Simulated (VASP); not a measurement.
# SnTe2 (P6_3mc) in VASP: relaxation of cell and atoms with PBE+D3(BJ)

Aim: the relaxation of cell and atoms of SnTe2 with PBE+D3(BJ).

Everything below comes from runs of VASP 6.6.1. Logs are shortened: lines on timing, memory, paths and dates and some standing lists are left out, and cuts for length are marked.

### 1 The cell of the first run

The structure is hexagonal, space group P6_3mc (No. 186). The conventional cell has a = 4.241 Å, b = 4.241 Å, c = 11.784 Å, α = 90.00°, β = 90.00°, γ = 120.00°. Within 3.9 Å of Sn (site symmetry 3m) lie 6 Te at 2.99 to 3.04 Å. Te (site symmetry 3m) has 3 Sn at 2.99 Å and 3 Te at 3.40 Å within 3.9 Å. Te (site symmetry 3m) has 3 Sn at 3.04 Å and 3 Te at 3.40 Å within 4.0 Å.

### 2 Relaxation of cell and atoms, PBE+D3(BJ)

Contents of INCAR:

```
SYSTEM = SnTe2
PREC = Accurate
ENCUT = 600
EDIFF = 1E-6
ISMEAR = 0
SIGMA = 0.1
LREAL = .FALSE.
LASPH = .TRUE.
NELM = 60
ALGO = Normal
ISIF = 3
LWAVE = .FALSE.
LCHARG = .FALSE.
GGA = PE
IVDW = 12
IBRION = 2
NSW = 100
EDIFFG = -0.01
```

Contents of KPOINTS:

```
regular mesh
0
G
  12 12 4
  0 0 0
```

Contents of POSCAR:

```
SnTe2
1.0
    4.2414803805      0.0000000000      0.0000000000
   -2.1207401903      3.6732297592      0.0000000000
    0.0000000000      0.0000000000     11.7844032305
Sn Te
2 4
Direct
    0.3333333333      0.6666666667      0.1195859600
    0.6666666667      0.3333333333      0.6195859600
    0.6666666667      0.3333333333      0.9733611851
    0.0000000000      0.0000000000      0.2728424049
    0.3333333333      0.6666666667      0.4733611851
    0.0000000000      0.0000000000      0.7728424049
```

Potentials or basis: VASP PAW PBE potentials, release 64 (Sn_d, Te).

Command:

```sh
cat potpaw_PBE.64/Sn_d/POTCAR potpaw_PBE.64/Te/POTCAR > POTCAR
mpirun -np 1 vasp_std > vasp.out
```

OUTCAR:

```text
SYSTEM = SnTe2
   PREC = Accurate
   ENCUT = 600
   EDIFF = 1E-6
   ISMEAR = 0
   LREAL = .FALSE.
   LASPH = .TRUE.
   NELM = 60
   ISIF = 3
   GGA = PE
   IVDW = 12
   IBRION = 2
   NSW = 100
   EDIFFG = -0.01
 IVDW          = 12

 ion  position               nearest neighbor table
   1  0.333  0.667  0.120-   3 2.99   3 2.99   3 2.99   4 3.04   4 3.04   4 3.04
   2  0.667  0.333  0.620-   5 2.99   5 2.99   5 2.99   6 3.04   6 3.04   6 3.04
   3  0.667  0.333  0.973-   1 2.99   1 2.99   1 2.99   6 3.40   6 3.40   6 3.40
   4  0.000  0.000  0.273-   1 3.04   1 3.04   1 3.04   5 3.40   5 3.40   5 3.40
   5  0.333  0.667  0.473-   2 2.99   2 2.99   2 2.99   4 3.40   4 3.40   4 3.40
   6  0.000  0.000  0.773-   2 3.04   2 3.04   2 3.04   3 3.40   3 3.40   3 3.40

  LATTYP: Found a hexagonal cell.
 ALAT       =     4.2414803805
 C/A-ratio  =     2.7783703267

  Lattice vectors:

 A1 = (   4.2414803805,   0.0000000000,   0.0000000000)
 A2 = (  -2.1207401903,   3.6732297592,   0.0000000000)
 A3 = (   0.0000000000,   0.0000000000,  11.7844032305)

Analysis of symmetry for initial positions (statically):
=====================================================================
 Subroutine PRICEL returns:
 Original cell was already a primitive cell.

 Routine SETGRP: Setting up the symmetry group for a
 hexagonal supercell.

 Subroutine GETGRP returns: Found 12 space group operations
 (whereof  6 operations were pure point group operations)
 out of a pool of 24 trial point group operations.

The static configuration has the point symmetry C_3v.
 The point group associated with its full space group is C_6v.

Analysis of symmetry for dynamics (positions and initial velocities):
=====================================================================
 Subroutine PRICEL returns:
 Original cell was already a primitive cell.

 Routine SETGRP: Setting up the symmetry group for a
 hexagonal supercell.

 Subroutine GETGRP returns: Found 12 space group operations
 (whereof  6 operations were pure point group operations)
 out of a pool of 24 trial point group operations.

The dynamic configuration has the point symmetry C_3v.
 The point group associated with its full space group is C_6v.

 Subroutine INISYM returns: Found 12 space group operations
 (whereof  6 operations are pure point group operations),
 and found     1 'primitive' translations

----------------------------------------------------------------------------------------

                                     Primitive cell

  volume of cell :     183.6002

  direct lattice vectors                    reciprocal lattice vectors
     4.241480380  0.000000000  0.000000000     0.235766740  0.136119991  0.000000000
    -2.120740190  3.673229759  0.000000000     0.000000000  0.272239981  0.000000000
[... 95 lines left out ...]
   EDIFFG = -.1E-01   stopping-criterion for IOM
   NSW    =    100    number of steps for IOM
   IBRION =      2    ionic relax: 0-MD 1-quasi-New 2-CG
   NFREE  =      1    steps in history (QN), initial steepest desc. (CG)
   ISIF   =      3    stress and relaxation
   ISYM   =      2    0-nonsym 1-usesym 2-fastsym
   POTIM  = 0.5000    time-step for ionic-motion
   TEBEG  =    0.0;   TEEND  =   0.0 temperature during run
   PSTRESS=    0.0 pullay stress
   NELECT =      52.0000    total number of electrons
   NUPDOWN=      -1.0000    fix difference up-down
   EMIN   =  10.00;   EMAX   =-10.00  energy-range for DOS
   EFERMI =   0.00;   METHOD = LEGACY
   ISMEAR =     0;   SIGMA  =   0.10  broadening in eV -4-tet -1-fermi 0-gaus
   EFERMI_NEDOS =   21; number of points for ismear=-14 and -15
   IALGO  =     38    algorithm
   IMIX   =      4    mixing-type and parameters
     AMIX     =   0.40;   BMIX     =  1.00
     AMIX_MAG =   1.60;   BMIX_MAG =  1.00
  volume/ion in A,a.u.               =      30.60       206.50
  Fermi-wavevector in a.u.,A,eV,Ry     =   1.075107  2.031657 15.726354  1.155854
  Thomas-Fermi vector in A             =   2.210954
   LORBIT       =      0    0 simple, 1 ext, 2 COOP (PROOUT), +10 PAW based schemes
   GGA     = PE    functional components
   LHFCALC =     F    Hartree Fock is set to
   AEXX    =    0.0000 exact exchange contribution
   IVDW    =    12    specifies the selected vdW correction
   LEPSILON=     F    determine dielectric tensor
   LRPA    =     F    only Hartree local field effects (RPA)
 conjugate gradient relaxation of ions
 non-spin polarized calculation
 Gauss-broadening in eV      SIGMA  =   0.10
  energy-cutoff  :      600.00
  volume of cell :      183.60
 maximum number of plane-waves:      6185
 NGX is ok and might be reduce to    36
   NGX = 17   NGY = 17   NGZ = 47

--------------------------------------- Ionic step        1  -------------------------------------------

 number of electron      51.9999995 magnetization

 Free energy of the ion-electron system (eV)
  ---------------------------------------------------
  ext. energy  EPLUGINS =         0.00000000
  ---------------------------------------------------
  free energy    TOTEN  =       -20.81849512 eV

  energy without entropy =      -20.80433566  energy(sigma->0) =      -20.81141539

------------------------ aborting loop because EDIFF is reached ----------------------------------------

 Edisp (eV)   -2.59311

 E8    (eV) :    -1.2101
[... 117 lines left out ...]
  FREE ENERGIE OF THE ION-ELECTRON SYSTEM (eV)
  ---------------------------------------------------
  free  energy   TOTEN  =       -23.4206825383 eV

  energy  without entropy=      -23.4059091954  energy(sigma->0) =      -23.41329587

[... ionic steps 4 to 11 ...]

--------------------------------------- Ionic step       12  -------------------------------------------

 number of electron      51.9999996 magnetization

------------------------ aborting loop because EDIFF is reached ----------------------------------------
[... 83 lines left out ...]
--------------------------------------- Ionic step       14  -------------------------------------------

 number of electron      51.9999996 magnetization

 Free energy of the ion-electron system (eV)
  ---------------------------------------------------
  ext. energy  EPLUGINS =         0.00000000
  ---------------------------------------------------
  free energy    TOTEN  =       -20.81512941 eV

  energy without entropy =      -20.80061705  energy(sigma->0) =      -20.80787323

 E-fermi :   6.7542     XC(G=0):  -9.6016

 val. band max:        6.7270471072   @ k =   0.2500  -0.0000   0.0000
 cond. band min:       6.7600782296   @ k =   0.2500   0.1667   0.0000
 fundamental gap:      0.0330311224
 Fermi energy:         6.7542250545

 k-point     1 :       0.0000    0.0000    0.0000
  band No.  band energies     occupation
      1     -14.8190      2.00000
      2     -14.8190      2.00000
      3     -14.8189      2.00000
      4     -14.8189      2.00000
      5     -14.8000      2.00000
      6     -14.7997      2.00000
[... 805 lines left out ...]
     30       9.8556      0.00000
     31       9.9124      0.00000

 [... further k-points ...]

------------------------ aborting loop because EDIFF is reached ----------------------------------------

 Edisp (eV)   -2.60772

 E8    (eV) :    -1.2170
[... 29 lines left out ...]
  FREE ENERGIE OF THE ION-ELECTRON SYSTEM (eV)
  ---------------------------------------------------
  free  energy   TOTEN  =       -23.4228514685 eV

  energy  without entropy=      -23.4083390995  energy(sigma->0) =      -23.41559528

 reached required accuracy - stopping structural energy minimisation
```

Wall time 22 min (1 thread of Intel Xeon 6975P-C (Granite Rapids), shared host); peak memory 0.62 GiB.

What came out:

```
Free energy                           : -23.4229 eV
Relaxed volume                        : 30.44 Å³/atom
Relaxed cell                          : a = 4.192 Å, b = 4.192 Å, c = 12.001 Å, α = 90.00°, β = 90.00°, γ = 120.00°
Space group after relaxing (to 0.1 Å) : P6_3mc (No. 186)
Energy gained by relaxing             : 1.9 meV/atom
Ionic steps                           : 14
Pressure after relaxing               : 0.0 GPa
Band gap on the k mesh                : zero (bands 26 and 27 overlap by 0.62 eV)
Dispersion energy per atom            : -0.435 eV
```

The path:
| step | energy change (eV) | largest force (eV/Å) | pressure (GPa) | volume (Å³) |
| --- | --- | --- | --- | --- |
| 1 | 0.0000 | 0.0274 | -0.15 | 183.60 |
| 2 | -0.0058 | 0.0230 | 0.02 | 182.85 |
| 3 | -0.0091 | 0.0331 | 0.21 | 181.85 |
| 4 | -0.0092 | 0.0363 | 0.25 | 181.66 |
| 5 | -0.0099 | 0.0593 | -0.18 | 182.98 |
| 6 | -0.0102 | 0.0513 | -0.01 | 182.52 |
| 7 | -0.0102 | 0.0517 | -0.04 | 182.56 |
| 8 | -0.0107 | 0.0369 | -0.04 | 182.60 |
| 9 | -0.0112 | 0.0181 | -0.03 | 182.68 |
| 10 | -0.0108 | 0.0391 | 0.01 | 182.84 |
| 11 | -0.0112 | 0.0126 | 0.01 | 182.73 |
| 12 | -0.0112 | 0.0149 | -0.01 | 182.74 |
| 13 | -0.0112 | 0.0124 | -0.01 | 182.73 |
| 14 | -0.0113 | 0.0019 | 0.02 | 182.65 |

Final structure:
```yaml
crystal:
  lattice:
    - [4.19215, 0.00000, 0.00000]
    - [-2.09608, 3.63051, 0.00000]
    - [0.00000, 0.00000, 12.00101]
  atoms:
    - { symbol: Sn, position: [0.33333, 0.66667, 0.12017] }
    - { symbol: Sn, position: [0.66667, 0.33333, 0.62017] }
    - { symbol: Te, position: [0.66667, 0.33333, 0.97404] }
    - { symbol: Te, position: [0.00000, 0.00000, 0.27157] }
    - { symbol: Te, position: [0.33333, 0.66667, 0.47404] }
    - { symbol: Te, position: [0.00000, 0.00000, 0.77157] }
```

Levels at points of the mesh, in eV from the Fermi level:
```tsv
k point	band 24	band 25	band 26	band 27	band 28	band 29
(0.00, 0.00, 0.00)	-0.30	-0.26	-0.26	-0.10	1.84	2.26
(0.50, 0.00, 0.00)	-1.41	-0.84	-0.44	-0.15	0.06	2.61
(0.00, 0.00, 0.50)	-0.48	-0.48	-0.48	1.06	1.06	2.52
(0.50, 0.00, 0.50)	-2.07	-0.92	-0.92	0.37	0.37	2.42
```

Caveat: semilocal functionals underestimate gaps, so a narrow gap can read as zero; spin-orbit coupling is left out, which moves the levels of the heavy elements.
